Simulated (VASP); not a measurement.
# Bi (R-3m) in VASP: single point with PBE

Aim: the single point of Bi with PBE.

All numbers are computed with VASP 6.6.1; they aren't measurements. Logs are shortened: lines on timing, memory, paths and dates and some standing lists are left out, and cuts for length are marked.

### 1 The cell of the first run

Symmetry: R-3m, No. 166, trigonal system. The conventional cell has a = 4.535 Å, b = 4.535 Å, c = 11.814 Å, α = 90.00°, β = 90.00°, γ = 120.00°. Bi (site symmetry 3m) has 6 Bi at 3.06 to 3.52 Å within 4.0 Å.

### 2 Single point, PBE

Contents of INCAR:

```
SYSTEM = Bi
PREC = Accurate
ENCUT = 500
EDIFF = 1E-6
ISMEAR = -1
SIGMA = 0.05
LREAL = .FALSE.
LASPH = .TRUE.
NELM = 120
ALGO = Normal
ISIF = 2
LWAVE = .FALSE.
LCHARG = .FALSE.
GGA = PE
NBANDS = 22
GGA_COMPAT = .FALSE.
```

Contents of KPOINTS:

```
regular mesh
0
G
  11 11 11
  0 0 0
```

Contents of POSCAR:

```
Bi
1.0
    2.2675000000      1.3091400000      3.9380000000
   -2.2675000000      1.3091400000      3.9380000000
    0.0000000000     -2.6182800000      3.9380000000
Bi
2
Direct
    0.2340000000      0.2340000000      0.2340000000
    0.7660000000      0.7660000000      0.7660000000
```

Potentials or basis: VASP PAW PBE potentials, release 64 (Bi_d).

Started as:

```sh
$ cat potpaw_PBE.64/Bi_d/POTCAR > POTCAR
$ mpirun -np 1 vasp_std > vasp.out
```

OUTCAR:

```text
SYSTEM = Bi
   PREC = Accurate
   ENCUT = 500
   EDIFF = 1E-6
   ISMEAR = -1
   LREAL = .FALSE.
   LASPH = .TRUE.
   NELM = 120
   ISIF = 2
   GGA = PE

 ion  position               nearest neighbor table
   1  0.234  0.234  0.234-   2 3.06   2 3.06   2 3.06   2 3.52   2 3.52   2 3.52
   2  0.766  0.766  0.766-   1 3.06   1 3.06   1 3.06   1 3.52   1 3.52   1 3.52

  LATTYP: Found a trigonal (rhomboedric) cell.
 ALAT       =     4.7289795717
 COS(alpha) =     0.5401780369

  Lattice vectors:

 A1 = (   2.2675000000,   1.3091400000,   3.9380000000)
 A2 = (  -2.2675000000,   1.3091400000,   3.9380000000)
 A3 = (   0.0000000000,  -2.6182800000,   3.9380000000)

Analysis of symmetry for initial positions (statically):
=====================================================================
 Subroutine PRICEL returns:
 Original cell was already a primitive cell.

 Routine SETGRP: Setting up the symmetry group for a
 trigonal (rhombohedral) supercell.

 Subroutine GETGRP returns: Found 12 space group operations
 (whereof 12 operations were pure point group operations)
 out of a pool of 12 trial point group operations.

The static configuration has the point symmetry D_3d.

Analysis of symmetry for dynamics (positions and initial velocities):
=====================================================================
 Subroutine PRICEL returns:
 Original cell was already a primitive cell.

 Routine SETGRP: Setting up the symmetry group for a
 trigonal (rhombohedral) supercell.

 Subroutine GETGRP returns: Found 12 space group operations
 (whereof 12 operations were pure point group operations)
 out of a pool of 12 trial point group operations.

The dynamic configuration has the point symmetry D_3d.

 Subroutine INISYM returns: Found 12 space group operations
 (whereof 12 operations are pure point group operations),
 and found     1 'primitive' translations

----------------------------------------------------------------------------------------

                                     Primitive cell

  volume of cell :      70.1391

  direct lattice vectors                    reciprocal lattice vectors
     2.267500000  1.309140000  3.938000000     0.220507166  0.127310041  0.084645336
    -2.267500000  1.309140000  3.938000000    -0.220507166  0.127310041  0.084645336
     0.000000000 -2.618280000  3.938000000     0.000000000 -0.254620081  0.084645336

  length of vectors
     4.728979572  4.728979572  4.728978130     0.268320871  0.268320871  0.268321111
[... 77 lines left out ...]
   LSORBIT =      F    spin-orbit coupling
   LASPH  =      T    aspherical Exc in radial PAW
   ENCUT  =  500.0 eV  36.75 Ry    6.06 a.u.   8.62  8.62  8.62*2*pi/ulx,y,z
   NELM   =    120;   NELMIN=  2; NELMDL= -5     # of ELM steps
   EDIFF  = 0.1E-05   stopping-criterion for ELM
   LREAL  =      F    real-space projection
   EDIFFG = 0.1E-04   stopping-criterion for IOM
   NSW    =      0    number of steps for IOM
   IBRION =     -1    ionic relax: 0-MD 1-quasi-New 2-CG
   NFREE  =      0    steps in history (QN), initial steepest desc. (CG)
   ISIF   =      2    stress and relaxation
   ISYM   =      2    0-nonsym 1-usesym 2-fastsym
   POTIM  = 0.5000    time-step for ionic-motion
   TEBEG  =    0.0;   TEEND  =   0.0 temperature during run
   PSTRESS=    0.0 pullay stress
   NELECT =      30.0000    total number of electrons
   NUPDOWN=      -1.0000    fix difference up-down
   EMIN   =  10.00;   EMAX   =-10.00  energy-range for DOS
   EFERMI =   0.00;   METHOD = LEGACY
   ISMEAR =    -1;   SIGMA  =   0.05  broadening in eV -4-tet -1-fermi 0-gaus
   EFERMI_NEDOS =   21; number of points for ismear=-14 and -15
   IALGO  =     38    algorithm
   IMIX   =      4    mixing-type and parameters
     AMIX     =   0.40;   BMIX     =  1.00
     AMIX_MAG =   1.60;   BMIX_MAG =  1.00
  volume/ion in A,a.u.               =      35.07       236.66
  Fermi-wavevector in a.u.,A,eV,Ry     =   1.233470  2.330920 20.700548  1.521447
  Thomas-Fermi vector in A             =   2.368199
   LORBIT       =      0    0 simple, 1 ext, 2 COOP (PROOUT), +10 PAW based schemes
   GGA     = PE    functional components
   LHFCALC =     F    Hartree Fock is set to
   AEXX    =    0.0000 exact exchange contribution
   IVDW    =     0    specifies the selected vdW correction
   LEPSILON=     F    determine dielectric tensor
   LRPA    =     F    only Hartree local field effects (RPA)
 non-spin polarized calculation
  energy-cutoff  :      500.00
  volume of cell :       70.14
 maximum number of plane-waves:      1794
   NGX = 17   NGY = 17   NGZ = 17

 number of electron      30.0000004 magnetization

 Free energy of the ion-electron system (eV)
  ---------------------------------------------------
  ext. energy  EPLUGINS =         0.00000000
  ---------------------------------------------------
  free energy    TOTEN  =        -7.75373629 eV

  energy without entropy =       -7.75221540  energy(sigma->0) =       -7.75297585

 E-fermi :   6.3845     XC(G=0):  -9.5451

 val. band max:        6.3441490311   @ k =   0.3636   0.1818   0.1818
 cond. band min:       6.5228715664   @ k =   0.4545   0.0909   0.0909
 fundamental gap:      0.1787225354
 Fermi energy:         6.3844728583

 k-point     1 :       0.0000    0.0000    0.0000
  band No.  band energies     occupation
      1     -16.5604      2.00000
      2     -16.5604      2.00000
      3     -16.4080      2.00000
      4     -16.4080      2.00000
      5     -16.3910      2.00000
      6     -16.2208      2.00000
[... 589 lines left out ...]
     21      14.3707      0.00000
     22      14.8249      0.00000

 [... further k-points ...]

------------------------ aborting loop because EDIFF is reached ----------------------------------------

  FORCE on cell =-STRESS in cart. coord.  units (eV):
  Direction    XX          YY          ZZ          XY          YZ          ZX
  --------------------------------------------------------------------------------------
  -------------------------------------------------------------------------------------
  Total        0.9346976      0.9346951      0.9690046      0.0000000      0.0000000      0.0000000
  in kB       21.3511534     21.3510968     22.1348239      0.0000000      0.0000000      0.0000000
  external PRESSURE =      21.6123580 kB  Pullay stress =       0.0000000 kB

 VOLUME and BASIS-vectors are now :
 -----------------------------------------------------------------------------
  energy-cutoff  :      500.00
  volume of cell :       70.14
      direct lattice vectors                 reciprocal lattice vectors
     2.267500000  1.309140000  3.938000000     0.220507166  0.127310041  0.084645336
    -2.267500000  1.309140000  3.938000000    -0.220507166  0.127310041  0.084645336
     0.000000000 -2.618280000  3.938000000     0.000000000 -0.254620081  0.084645336

 POSITION                                       TOTAL-FORCE (eV/Angst)
 -----------------------------------------------------------------------------------
      0.00000      0.00000      2.76448         0.000000     -0.000000      0.229789
      0.00000      0.00000      9.04952         0.000000      0.000000     -0.229789
 -----------------------------------------------------------------------------------
    total drift:                               -0.000000      0.000000     -0.000000

  FREE ENERGIE OF THE ION-ELECTRON SYSTEM (eV)
  ---------------------------------------------------
  free  energy   TOTEN  =        -7.7537362910 eV

  energy  without entropy=       -7.7522154040  energy(sigma->0) =       -7.75297585
```

It took 5.9 min on 1 thread of Intel Xeon 8481C, shared host; peak memory 0.31 GiB.

What came out:

```yaml
Free_energy: -7.7537 eV
Pressure: 2.2 GPa
Largest_force: 0.230 eV/Å
Band_gap_on_the_k_mesh: zero (bands 15 and 16 overlap by 0.05 eV)
```

Forces on the atoms (eV/Å):
```
Bi   0.000  0.000  0.230
Bi   0.000  0.000 -0.230
```

Caveat: spin-orbit coupling is left out, which moves the levels of the heavy elements.

The gap in the log of VASP goes by the Fermi energy; the results here count the filled bands.